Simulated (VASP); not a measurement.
# HfRe3 (Pm-3m) in VASP: relaxation of cell and atoms with LDA

Aim: the relaxation of cell and atoms of HfRe3 with LDA.

Everything below comes from runs of VASP 6.6.1. Logs are shortened: lines on timing, memory, paths and dates and some standing lists are left out, and cuts for length are marked.

### Step 1. The cell of the first run

Symmetry: Pm-3m, No. 221, cubic system. Conventional cell: a = 4.035 Å, b = 4.035 Å, c = 4.035 Å, α = 90.00°, β = 90.00°, γ = 90.00°. Within 3.8 Å of Hf (site symmetry m-3m) lie 12 Re at 2.85 Å. Within 3.8 Å of Re (site symmetry 4/mmm) lie 4 Hf at 2.85 Å and 8 Re at 2.85 Å.

### Step 2. Relaxation of cell and atoms, LDA

The input, INCAR:

```
PREC = Accurate ; ENCUT = 600
EDIFF = 1E-7 ; ISMEAR = 0
SIGMA = 0.05 ; LREAL = F
LASPH = T ; NELM = 120
ALGO = Normal ; ISIF = 3
LWAVE = F ; LCHARG = F
IBRION = 2 ; NSW = 80
EDIFFG = -0.03 ; GGA_COMPAT = F
NELMIN = 4
```

The input, KPOINTS:

```
regular mesh
0
Gamma
  5 5 5
```

The input, POSCAR:

```
HfRe3
1.0
    4.0350000000      0.0000000000      0.0000000000
    0.0000000000      4.0350000000      0.0000000000
    0.0000000000      0.0000000000      4.0350000000
Hf Re
1 3
Direct
    0.0000000000      0.0000000000      0.0000000000
    0.0000000000      0.5000000000      0.5000000000
    0.5000000000      0.0000000000      0.5000000000
    0.5000000000      0.5000000000      0.0000000000
```

Potentials or basis: VASP PAW LDA potentials, release 64 (Hf_pv, Re).

Started as:

```bash
$ cat potpaw_LDA.64/Hf_pv/POTCAR potpaw_LDA.64/Re/POTCAR > POTCAR
$ mpirun -np 1 vasp_std > vasp.out
```

OUTCAR:

```text
PREC = Accurate
   ENCUT = 600
   EDIFF = 1E-7
   ISMEAR = 0
   LREAL = F
   LASPH = T
   NELM = 120
   ISIF = 3
   IBRION = 2
   NSW = 80
   EDIFFG = -0.03
   NELMIN = 4

 ion  position               nearest neighbor table
   1  0.000  0.000  0.000-   2 2.85   3 2.85   4 2.85   2 2.85   3 2.85   2 2.85   4 2.85   2 2.85
                             3 2.85   4 2.85   3 2.85   4 2.85
   2  0.000  0.500  0.500-   1 2.85   3 2.85   4 2.85   1 2.85   4 2.85   1 2.85   3 2.85   1 2.85
                             3 2.85   4 2.85   4 2.85   3 2.85
   3  0.500  0.000  0.500-   1 2.85   2 2.85   4 2.85   1 2.85   4 2.85   2 2.85   4 2.85   4 2.85
                             1 2.85   2 2.85   1 2.85   2 2.85
   4  0.500  0.500  0.000-   1 2.85   2 2.85   3 2.85   2 2.85   3 2.85   1 2.85   3 2.85   3 2.85
                             1 2.85   2 2.85   2 2.85   1 2.85

  LATTYP: Found a simple cubic cell.
 ALAT       =     4.0350000000

  Lattice vectors:

 A1 = (   4.0350000000,   0.0000000000,   0.0000000000)
 A2 = (   0.0000000000,   4.0350000000,   0.0000000000)
 A3 = (   0.0000000000,   0.0000000000,   4.0350000000)

Analysis of symmetry for initial positions (statically):
=====================================================================
 Subroutine PRICEL returns:
 Original cell was already a primitive cell.

 Routine SETGRP: Setting up the symmetry group for a
 simple cubic supercell.

 Subroutine GETGRP returns: Found 48 space group operations
 (whereof 48 operations were pure point group operations)
 out of a pool of 48 trial point group operations.

The static configuration has the point symmetry O_h .

Analysis of symmetry for dynamics (positions and initial velocities):
=====================================================================
 Subroutine PRICEL returns:
 Original cell was already a primitive cell.

 Routine SETGRP: Setting up the symmetry group for a
 simple cubic supercell.

 Subroutine GETGRP returns: Found 48 space group operations
 (whereof 48 operations were pure point group operations)
 out of a pool of 48 trial point group operations.

The dynamic configuration has the point symmetry O_h .

 Subroutine INISYM returns: Found 48 space group operations
 (whereof 48 operations are pure point group operations),
 and found     1 'primitive' translations

----------------------------------------------------------------------------------------

                                     Primitive cell

  volume of cell :      65.6947

  direct lattice vectors                    reciprocal lattice vectors
     4.035000000  0.000000000  0.000000000     0.247831475  0.000000000  0.000000000
     0.000000000  4.035000000  0.000000000     0.000000000  0.247831475  0.000000000
     0.000000000  0.000000000  4.035000000     0.000000000  0.000000000  0.247831475

  length of vectors
     4.035000000  4.035000000  4.035000000     0.247831475  0.247831475  0.247831475

  position of ions in fractional coordinates (direct lattice)
     0.000000000  0.000000000  0.000000000
     0.000000000  0.500000000  0.500000000
     0.500000000  0.000000000  0.500000000
     0.500000000  0.500000000  0.000000000

  ion indices of the primitive-cell ions
   primitive index   ion index
                 1           1
                 2           2
                 3           3
                 4           4

----------------------------------------------------------------------------------------

 KPOINTS: regular mesh

Automatic generation of k-mesh.
 Grid dimensions read from file:
 generate k-points for:    5    5    5

 Generating k-lattice:

  Cartesian coordinates                     Fractional coordinates (reciprocal lattice)
     0.049566295  0.000000000  0.000000000     0.200000000  0.000000000  0.000000000
     0.000000000  0.049566295  0.000000000     0.000000000  0.200000000  0.000000000
     0.000000000  0.000000000  0.049566295     0.000000000  0.000000000  0.200000000

  Length of vectors
     0.049566295  0.049566295  0.049566295

  Shift w.r.t. Gamma in fractional coordinates (k-lattice)
     0.000000000  0.000000000  0.000000000

 Subroutine IBZKPT returns following result:
 ===========================================

 Found     10 irreducible k-points:

 Following reciprocal coordinates:
            Coordinates               Weight
  0.000000  0.000000  0.000000      1.000000
  0.200000  0.000000  0.000000      6.000000
  0.400000  0.000000  0.000000      6.000000
  0.200000  0.200000  0.000000     12.000000
  0.400000  0.200000  0.000000     24.000000
  0.400000  0.400000  0.000000     12.000000
  0.200000  0.200000  0.200000      8.000000
  0.400000  0.200000  0.200000     24.000000
  0.400000  0.400000  0.200000     24.000000
  0.400000  0.400000  0.400000      8.000000
   k-points           NKPTS =     10   k-points in BZ     NKDIM =     10   number of bands    NBANDS=     19
   number of dos      NEDOS =    301   number of ions     NIONS =      4
   total plane-waves  NPLWV =  32768
   dimension x,y,z NGX =    32 NGY =   32 NGZ =   32
   dimension x,y,z NGXF=    64 NGYF=   64 NGZF=   64
   ions per type =               1   3
   NGX,Y,Z   is equivalent  to a cutoff of  13.18, 13.18, 13.18 a.u.
   NGXF,Y,Z  is equivalent  to a cutoff of  26.37, 26.37, 26.37 a.u.
 SYSTEM =  unknown system
   PREC   = accura    normal or accurate (medium, high low for compatibility)
   ISTART =      0    job   : 0-new  1-cont  2-samecut
   ICHARG =      2    charge: 1-file 2-atom 10-const
   ISPIN  =      1    spin polarized calculation?
   LNONCOLLINEAR =      F non collinear calculations
   LSORBIT =      F    spin-orbit coupling
   LASPH  =      T    aspherical Exc in radial PAW
   ENCUT  =  600.0 eV  44.10 Ry    6.64 a.u.   8.06  8.06  8.06*2*pi/ulx,y,z
   NELM   =    120;   NELMIN=  4; NELMDL= -5     # of ELM steps
   EDIFF  = 0.1E-06   stopping-criterion for ELM
   LREAL  =      F    real-space projection
   EDIFFG = -.3E-01   stopping-criterion for IOM
   NSW    =     80    number of steps for IOM
   IBRION =      2    ionic relax: 0-MD 1-quasi-New 2-CG
   NFREE  =      1    steps in history (QN), initial steepest desc. (CG)
   ISIF   =      3    stress and relaxation
   ISYM   =      2    0-nonsym 1-usesym 2-fastsym
   POTIM  = 0.5000    time-step for ionic-motion
   TEBEG  =    0.0;   TEEND  =   0.0 temperature during run
   PSTRESS=    0.0 pullay stress
   NELECT =      31.0000    total number of electrons
   NUPDOWN=      -1.0000    fix difference up-down
   EMIN   =  10.00;   EMAX   =-10.00  energy-range for DOS
   EFERMI =   0.00;   METHOD = LEGACY
   ISMEAR =     0;   SIGMA  =   0.05  broadening in eV -4-tet -1-fermi 0-gaus
   EFERMI_NEDOS =   21; number of points for ismear=-14 and -15
   IALGO  =     38    algorithm
   IMIX   =      4    mixing-type and parameters
     AMIX     =   0.40;   BMIX     =  1.00
     AMIX_MAG =   1.60;   BMIX_MAG =  1.00
  volume/ion in A,a.u.               =      16.42       110.83
  Fermi-wavevector in a.u.,A,eV,Ry     =   1.274535  2.408522 22.101850  1.624440
  Thomas-Fermi vector in A             =   2.407298
   LORBIT       =      0    0 simple, 1 ext, 2 COOP (PROOUT), +10 PAW based schemes
   GGA     = CA    functional components
   LHFCALC =     F    Hartree Fock is set to
   AEXX    =    0.0000 exact exchange contribution
   IVDW    =     0    specifies the selected vdW correction
   LEPSILON=     F    determine dielectric tensor
   LRPA    =     F    only Hartree local field effects (RPA)
 conjugate gradient relaxation of ions
 non-spin polarized calculation
 Gauss-broadening in eV      SIGMA  =   0.05
  energy-cutoff  :      600.00
  volume of cell :       65.69
 maximum number of plane-waves:      2221
   NGX = 17   NGY = 17   NGZ = 17

--------------------------------------- Ionic step        1  -------------------------------------------

 number of electron      30.9999997 magnetization

 Free energy of the ion-electron system (eV)
  ---------------------------------------------------
  ext. energy  EPLUGINS =         0.00000000
  ---------------------------------------------------
  free energy    TOTEN  =       -51.27618294 eV

  energy without entropy =      -51.27384207  energy(sigma->0) =      -51.27501250

------------------------ aborting loop because EDIFF is reached ----------------------------------------

  FORCE on cell =-STRESS in cart. coord.  units (eV):
  Direction    XX          YY          ZZ          XY          YZ          ZX
  --------------------------------------------------------------------------------------
  -------------------------------------------------------------------------------------
  Total       -6.0961927     -6.0961927     -6.0961927     -0.0000000      0.0000000     -0.0000000
  in kB     -148.6752410   -148.6752410   -148.6752410     -0.0000000      0.0000000     -0.0000000
  external PRESSURE =    -148.6752410 kB  Pullay stress =       0.0000000 kB
[... 99 lines left out ...]
  energy  without entropy=      -51.4429170251  energy(sigma->0) =      -51.44408247

--------------------------------------- Ionic step        4  -------------------------------------------

 number of electron      31.0000001 magnetization

 Free energy of the ion-electron system (eV)
  ---------------------------------------------------
  ext. energy  EPLUGINS =         0.00000000
  ---------------------------------------------------
  free energy    TOTEN  =       -51.44618219 eV

  energy without entropy =      -51.44385140  energy(sigma->0) =      -51.44501680

 E-fermi :   7.2712     XC(G=0): -13.4467

 val. band max:        7.2517652066   @ k =   0.4000   0.4000   0.0000
 cond. band min:       7.4965479705   @ k =   0.4000   0.4000   0.2000
 fundamental gap:      0.2447827639
 Fermi energy:         7.2711624257

 k-point     1 :       0.0000    0.0000    0.0000
  band No.  band energies     occupation
      1     -22.1144      2.00000
      2     -22.1144      2.00000
      3     -22.1144      2.00000
      4      -1.9243      2.00000
      5       1.2947      2.00000
      6       1.3644      2.00000
[... 11 lines left out ...]
     18      10.7261      0.00000
     19      10.9194      0.00000
[... 227 lines left out ...]
  FREE ENERGIE OF THE ION-ELECTRON SYSTEM (eV)
  ---------------------------------------------------
  free  energy   TOTEN  =       -51.4461821935 eV

  energy  without entropy=      -51.4438514025  energy(sigma->0) =      -51.44501680

 reached required accuracy - stopping structural energy minimisation
```

It took 52 s on 1 thread of Intel Xeon 8481C, shared host; peak memory 0.17 GiB.

Results:

```yaml
Free_energy: -51.4462 eV
Relaxed_volume: 15.57 Å³/atom
Relaxed_cell: a = 3.963 Å, b = 3.963 Å, c = 3.963 Å, α = 90.00°, β = 90.00°, γ = 90.00°
Space_group_after_relaxing_to_0.1_Å: Pm-3m (No. 221)
Energy_gained_by_relaxing: 42.5 meV/atom
Ionic_steps: 4
Pressure_after_relaxing: -0.3 GPa
Band_gap_on_the_k_mesh: zero (an odd number of electrons rules out a gap without spin polarisation)
```

The path:
```csv
step,energy change (eV),largest force (eV/Å),pressure (GPa),volume (Å³)
1,0.0000,0.0000,-14.87,65.69
2,1.9264,0.0000,78.78,52.24
3,-0.1691,0.0000,-1.24,62.46
4,-0.1700,0.0000,-0.27,62.26
```

Final structure:
```
Hf Re
1.0
     3.96344    0.00000    0.00000
     0.00000    3.96344    0.00000
     0.00000    0.00000    3.96344
Hf Re
1 3
Cartesian
  0.0000 0.0000 0.0000
  0.0000 1.9817 1.9817
  1.9817 0.0000 1.9817
  1.9817 1.9817 0.0000
```

Levels at points of the mesh, in eV from the Fermi level:
```
           k point  band 12  band 13  band 14  band 15  band 16  band 17  band 18  band 19
(0.00, 0.00, 0.00)    -0.99    -0.99     1.88     1.88     3.45     3.45     3.45     3.65
```

Caveat: spin-orbit coupling is left out, which moves the levels of the heavy elements.

The gap in the log of VASP goes by the Fermi energy; the results here count the filled bands.